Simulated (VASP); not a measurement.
# VO2 (P4_2/mnm) in VASP: a series of runs, part 2 of 2

VASP 6.6.1.

### 3 Relaxation of shape and atoms at fixed volume, PBE (10.24 Å³/atom)

This run uses another cell than the first one, of 10.24 Å³/atom.

File INCAR:

```
PREC = Accurate
ENCUT = 600
EDIFF = 1E-7
ISMEAR = 0
SIGMA = 0.05
LREAL = F
LASPH = T
NELM = 120
ALGO = Normal
ISIF = 4
LWAVE = F
LCHARG = F
GGA = PE
IBRION = 2
NSW = 60
EDIFFG = -0.01
GGA_COMPAT = F
NELMIN = 4
```

File KPOINTS:

```
regular mesh
0
Gamma
  6 6 10
```

File POSCAR:

```
VO2
1.0
    4.6782445945      0.0000000000      0.0000000000
    0.0000000000      4.6782445945      0.0000000000
    0.0000000000      0.0000000000      2.8080994610
V O
2 4
Direct
    0.0000000000      0.0000000000      0.0000000000
    0.5000000000      0.5000000000      0.5000000000
    0.2996657955      0.2996657955      0.0000000000
    0.2003342045      0.7996657955      0.5000000000
    0.7003342045      0.7003342045      0.0000000000
    0.7996657955      0.2003342045      0.5000000000
```

Potentials or basis: VASP PAW PBE potentials, release 64 (V_sv, O).

Command:

```
$ cat potpaw_PBE.64/V_sv/POTCAR potpaw_PBE.64/O/POTCAR > POTCAR
$ mpirun -np 1 vasp_std > vasp.out
```

OUTCAR:

```text
PREC = Accurate
   ENCUT = 600
   EDIFF = 1E-7
   ISMEAR = 0
   LREAL = F
   LASPH = T
   NELM = 120
   ISIF = 4
   GGA = PE
   IBRION = 2
   NSW = 60
   EDIFFG = -0.01
   NELMIN = 4

 ion  position               nearest neighbor table
   1  0.000  0.000  0.000-   4 1.93   6 1.93   4 1.93   6 1.93   5 1.98   3 1.98
   2  0.500  0.500  0.500-   3 1.93   5 1.93   3 1.93   5 1.93   4 1.98   6 1.98
   3  0.300  0.300  0.000-   2 1.93   2 1.93   1 1.98
   4  0.200  0.800  0.500-   1 1.93   1 1.93   2 1.98
   5  0.700  0.700  0.000-   2 1.93   2 1.93   1 1.98
   6  0.800  0.200  0.500-   1 1.93   1 1.93   2 1.98

  LATTYP: Found a simple tetragonal cell.
 ALAT       =     4.6782445945
 C/A-ratio  =     0.6002463968

  Lattice vectors:

 A1 = (   4.6782445945,   0.0000000000,   0.0000000000)
 A2 = (   0.0000000000,   4.6782445945,   0.0000000000)
 A3 = (   0.0000000000,   0.0000000000,   2.8080994610)

Analysis of symmetry for initial positions (statically):
=====================================================================
 Subroutine PRICEL returns:
 Original cell was already a primitive cell.

 Routine SETGRP: Setting up the symmetry group for a
 simple tetragonal supercell.

 Subroutine GETGRP returns: Found 16 space group operations
 (whereof  8 operations were pure point group operations)
 out of a pool of 16 trial point group operations.

The static configuration has the point symmetry D_2h.
 The point group associated with its full space group is D_4h.

Analysis of symmetry for dynamics (positions and initial velocities):
=====================================================================
 Subroutine PRICEL returns:
 Original cell was already a primitive cell.

 Routine SETGRP: Setting up the symmetry group for a
 simple tetragonal supercell.

 Subroutine GETGRP returns: Found 16 space group operations
 (whereof  8 operations were pure point group operations)
 out of a pool of 16 trial point group operations.

[... 137 lines left out ...]
   IVDW    =     0    specifies the selected vdW correction
   LEPSILON=     F    determine dielectric tensor
   LRPA    =     F    only Hartree local field effects (RPA)
 conjugate gradient relaxation of ions
 non-spin polarized calculation
 Gauss-broadening in eV      SIGMA  =   0.05
  energy-cutoff  :      600.00
  volume of cell :       61.46
 maximum number of plane-waves:      2080
 NGX is ok and might be reduce to    40
   NGX = 19   NGY = 19   NGZ = 11

--------------------------------------- Ionic step        1  -------------------------------------------

 number of electron      50.0000027 magnetization

 Free energy of the ion-electron system (eV)
  ---------------------------------------------------
  ext. energy  EPLUGINS =         0.00000000
  ---------------------------------------------------
  free energy    TOTEN  =       -51.74981366 eV

  energy without entropy =      -51.74126112  energy(sigma->0) =      -51.74553739

------------------------ aborting loop because EDIFF is reached ----------------------------------------

  FORCE on cell =-STRESS in cart. coord.  units (eV):
  Direction    XX          YY          ZZ          XY          YZ          ZX
  --------------------------------------------------------------------------------------
  -------------------------------------------------------------------------------------
  Total       -3.0136565     -3.0136565     -3.0975735      0.0000000      0.0000000      0.0000000
  in kB      -78.5644348    -78.5644348    -80.7521071      0.0000000      0.0000000      0.0000000
  external PRESSURE =     -79.2936589 kB  Pullay stress =       0.0000000 kB
[... 67 lines left out ...]
--------------------------------------- Ionic step        3  -------------------------------------------

 number of electron      50.0000027 magnetization

 Free energy of the ion-electron system (eV)
  ---------------------------------------------------
  ext. energy  EPLUGINS =         0.00000000
  ---------------------------------------------------
  free energy    TOTEN  =       -51.75053204 eV

  energy without entropy =      -51.74219263  energy(sigma->0) =      -51.74636234

 E-fermi :   5.9626     XC(G=0): -11.5487

 val. band max:        5.9576357908   @ k =   0.3333   0.3333   0.2000
 cond. band min:       5.9649389145   @ k =   0.3333   0.3333   0.1000
 fundamental gap:      0.0073031237
 Fermi energy:         5.9626150042

 k-point     1 :       0.0000    0.0000    0.0000
  band No.  band energies     occupation
      1     -59.8297      2.00000
      2     -59.8227      2.00000
      3     -33.6591      2.00000
      4     -33.6591      2.00000
      5     -33.6452      2.00000
      6     -33.6312      2.00000
[... 781 lines left out ...]
     29       7.1138      0.00000
     30       7.1138      0.00000

 [... further k-points ...]

------------------------ aborting loop because EDIFF is reached ----------------------------------------

  FORCE on cell =-STRESS in cart. coord.  units (eV):
  Direction    XX          YY          ZZ          XY          YZ          ZX
  --------------------------------------------------------------------------------------
  -------------------------------------------------------------------------------------
  Total       -2.9468534     -2.9468534     -2.8732931      0.0000000      0.0000000      0.0000000
  in kB      -76.8229131    -76.8229131    -74.9052352      0.0000000      0.0000000      0.0000000
  external PRESSURE =     -76.1836871 kB  Pullay stress =       0.0000000 kB
[... 21 lines left out ...]
  FREE ENERGIE OF THE ION-ELECTRON SYSTEM (eV)
  ---------------------------------------------------
  free  energy   TOTEN  =       -51.7505320404 eV

  energy  without entropy=      -51.7421926333  energy(sigma->0) =      -51.74636234

 reached required accuracy - stopping structural energy minimisation
```

OSZICAR:

```text
N       E                     dE             d eps       ncg     rms          rms(c)
DAV:   1     0.701652694010E+03    0.70165E+03   -0.30749E+04  3600   0.202E+03
DAV:   2     0.208272007962E+02   -0.68083E+03   -0.65770E+03  3824   0.573E+02
[... 25 lines left out ...]
       N       E                     dE             d eps       ncg     rms          rms(c)
DAV:   1    -0.517504999003E+02   -0.68520E-05   -0.28914E-02  3600   0.110E+00    0.488E-02
DAV:   2    -0.517505447692E+02   -0.44869E-04   -0.65205E-04  3858   0.188E-01    0.488E-02
DAV:   3    -0.517505367831E+02    0.79861E-05   -0.23916E-05  4672   0.444E-02    0.282E-02
DAV:   4    -0.517505322633E+02    0.45198E-05   -0.16380E-05  3708   0.335E-02    0.124E-02
DAV:   5    -0.517505320050E+02    0.25834E-06   -0.50860E-06  3764   0.184E-02    0.253E-03
DAV:   6    -0.517505320404E+02   -0.35445E-07   -0.19367E-07  2732   0.363E-03
   3 F= -.51750532E+02 E0= -.51746362E+02  d E =-.718383E-03
```

Wall time 3.2 min (1 thread of Oxide Virtual Turin-like, shared host); peak memory 0.23 GiB.

What came out:

```yaml
Free_energy: -51.7505 eV
Energy_gained_by_relaxing: 0.1 meV/atom
Ionic_steps: 3
Pressure_after_relaxing: -7.6 GPa
Band_gap_on_the_k_mesh: zero (bands 25 and 26 overlap by 1.26 eV)
```

The path:
```
step  energy change (eV)  largest force (eV/Å)  pressure (GPa)  volume (Å³)
   1              0.0000                0.0739           -7.93        61.46
   2             -0.0007                0.0195           -7.70        61.46
   3             -0.0007                0.0017           -7.62        61.46
```

Final structure:
```
V O
1.0
     4.67962    0.00000    0.00000
     0.00000    4.67962    0.00000
     0.00000    0.00000    2.80645
V O
2 4
Cartesian
  0.0000 0.0000 0.0000
  2.3398 2.3398 1.4032
  1.4056 1.4056 0.0000
  0.9342 3.7454 1.4032
  3.2740 3.2740 0.0000
  3.7454 0.9342 1.4032
```

Caveat: the run has no spin polarisation; semilocal functionals often make such compounds metallic where correlation or magnetic order opens a gap, which also shifts bond lengths.
